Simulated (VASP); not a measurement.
Set up this calculation in VASP 6.6.1, as the native input.

| Quantity | Value |
| --- | --- |
| Task | single point |
| Functional | LDA |
| Potentials or basis | VASP PAW LDA potentials, release 64 (W_sv) |
| Cutoff | 500 eV |
| k mesh | 8 × 8 × 8 |
| Occupations | gaussian, width 0.1 eV |
| Spin | no spin polarisation |
| Dipole correction | no |
| Further INCAR settings | ALGO = Normal; EDIFF = 1e-06; NBANDS = 13 |

The structure of W lies in POSCAR:

```
W
1.0
   -1.5823450000      1.5823450000      1.5823450000
    1.5823450000     -1.5823450000      1.5823450000
    1.5823450000      1.5823450000     -1.5823450000
W
1
Direct
    0.0000000000      0.0000000000      0.0000000000
```

One way to write it, as run:

INCAR

```
ALGO = Normal
EDIFF = 1E-6
ENCUT = 500
GGA_COMPAT = False
ISIF = 2
ISMEAR = 0
LASPH = True
LCHARG = False
LREAL = False
LWAVE = False
NBANDS = 13
NELM = 120
PREC = Accurate
SIGMA = 0.1
```

KPOINTS

```
k-points
0
Gamma
  8 8 8
```

Potentials or basis: VASP PAW LDA potentials, release 64 (W_sv).

Launch:

```bash
$ cat potpaw_LDA.64/W_sv/POTCAR > POTCAR
$ mpirun -np 1 vasp_std > vasp.out
```

Results of the run:

```
Pressure               : -6.5 GPa
Band gap on the k mesh : zero (bands 7 and 8 overlap by 6.41 eV)
```

Caveat: the cell stands under tension; spin-orbit coupling is left out, which moves the levels of the heavy elements.

Wall time 5.6 s on 1 thread of Intel Xeon 8481C, on a shared host, peak memory 0.12 GiB.
